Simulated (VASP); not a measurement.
Input of a VASP 6.6.1 run:

The input POSCAR:

```
ZnS
1.0
    0.0000000000      2.6945166844      2.6945166844
    2.6945166844      0.0000000000      2.6945166844
    2.6945166844      2.6945166844      0.0000000000
Zn S
1 1
Direct
    0.7500000000      0.7500000000      0.7500000000
    0.0000000000      0.0000000000      0.0000000000
```

The input INCAR.step1:

```
PREC = Accurate
ENCUT = 600
ISMEAR = 0
SIGMA = 0.01
LREAL = F
LASPH = T
NELM = 100
GGA = PE
ALGO = Normal
EDIFF = 1E-4
LWAVE = T
LCHARG = F
```

Contents of INCAR.step2:

```
PREC = Accurate
ENCUT = 600
EDIFF = 1E-6
ISMEAR = 0
SIGMA = 0.01
LREAL = F
LASPH = T
NELM = 100
ALGO = Normal
ISIF = 3
LWAVE = F
LCHARG = F
METAGGA = R2SCAN
LMIXTAU = T
IBRION = 2
NSW = 100
EDIFFG = -0.002
PSTRESS = 100.0
ISTART = 1
```

File KPOINTS:

```
Automatic mesh
0
Gamma
  8 8 8
```

Potentials or basis: VASP PAW PBE potentials, release 64 (Zn, S).

Run with:

```sh
$ cat potpaw_PBE.64/Zn/POTCAR potpaw_PBE.64/S/POTCAR > POTCAR
$ cp INCAR.step1 INCAR
$ mpirun -np 1 vasp_std > vasp.out
$ cp INCAR.step2 INCAR
$ mpirun -np 1 vasp_std > vasp.out
```

(1) Estimate the relaxed volume.

(2) Predict the relaxed cell.

(3) What does it give for the band gap on the k mesh?

Results:

(1) 17.68 Å³/atom.

(2) a = 3.684 Å, b = 3.684 Å, c = 3.684 Å, α = 60.00°, β = 60.00°, γ = 60.00°.

(3) 3.20 eV.

Caveat: the cell is relaxed towards a set pressure, so the run minimises the enthalpy, not the energy; the PAW data sets were made with another functional, which shifts forces and pressure a little.

The r2SCAN cell relaxation behind this (2 atoms in its input) took 4.3 min of wall time on one MPI rank of Intel Xeon Platinum 8259CL (Skylake/Cascade Lake). The host was shared, so the time is rough.
